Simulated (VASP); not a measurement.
**Y5Tl2ZnSn: single point with PBE**

The system is Y5Tl2ZnSn.

```
CELL_PARAMETERS angstrom
4.64296 0.00000 0.00000
0.00000 4.64296 0.00000
0.00000 0.00000 9.09843
ATOMIC_POSITIONS crystal
Y 0.00000 0.00000 0.00000
Y 0.00000 0.50000 0.69243
Y 0.50000 0.00000 0.69243
Y 0.00000 0.50000 0.30757
Y 0.50000 0.00000 0.30757
Zn 0.50000 0.50000 0.50000
Tl 0.00000 0.00000 0.73949
Tl 0.00000 0.00000 0.26051
Sn 0.50000 0.50000 0.00000
```

The cell was generated, and may not be a known phase.

- Program: VASP 6.6.1
- Task: single point
- Functional: PBE
- Potentials or basis: VASP PAW PBE potentials, release 64 (Y_sv, Zn, Tl_d, Sn_d)
- Cutoff: 520 eV
- k mesh: 4 × 4 × 2
- Occupations: gaussian, width 0.1 eV
- Spin: no spin polarisation

| Quantity | Value |
| --- | --- |
| Pressure | 58.2 GPa |
| Largest force | 2.218 eV/Å |
| Band gap on the k mesh | zero (an odd number of electrons rules out a gap without spin polarisation) |

Forces in eV/Å, atoms in the order of the input:
```
Y    0.000  0.000  0.000
Y    0.000  0.000 -2.218
Y    0.000  0.000 -2.218
Y    0.000  0.000  2.218
Y    0.000  0.000  2.218
Zn   0.000  0.000  0.000
Tl   0.000  0.000 -2.140
Tl   0.000  0.000  2.140
Sn   0.000  0.000  0.000
```

Stress tensor (GPa, compression positive):
```
68.16  0.00  0.00
 0.00 68.16  0.00
 0.00  0.00 38.34
```

Levels at points of the mesh, in eV from the Fermi level:
```tsv
k point	band 50	band 51	band 52	band 53	band 54	band 55	band 56	band 57
(0.00, 0.00, 0.00)	-0.30	-0.25	-0.25	-0.16	0.41	0.45	0.45	0.68
(0.50, 0.00, 0.00)	-0.78	-0.67	-0.31	-0.11	0.06	0.39	0.50	0.66
(0.50, 0.50, 0.00)	-1.40	-0.99	-0.99	-0.08	-0.03	-0.03	0.72	1.18
(0.00, 0.00, 0.50)	-0.49	-0.37	-0.04	0.02	0.34	0.34	0.45	0.63
(0.50, 0.00, 0.50)	-0.86	-0.44	-0.35	-0.34	-0.34	-0.23	-0.13	1.08
(0.50, 0.50, 0.50)	-1.31	-0.86	-0.86	-0.60	-0.16	-0.16	0.69	0.85
```

Run time: 3.8 min on 1 thread of Intel(R) Xeon(R) 6975P-C (Granite Rapids), on a shared host, peak memory 0.37 GiB.

Caveat: the stress differs along the axes, from 38 to 68 GPa; spin-orbit coupling is left out, which moves the levels of the heavy elements; forces of over 1 eV/Å act on the atoms, so gaps and moduli don't describe the material at rest.
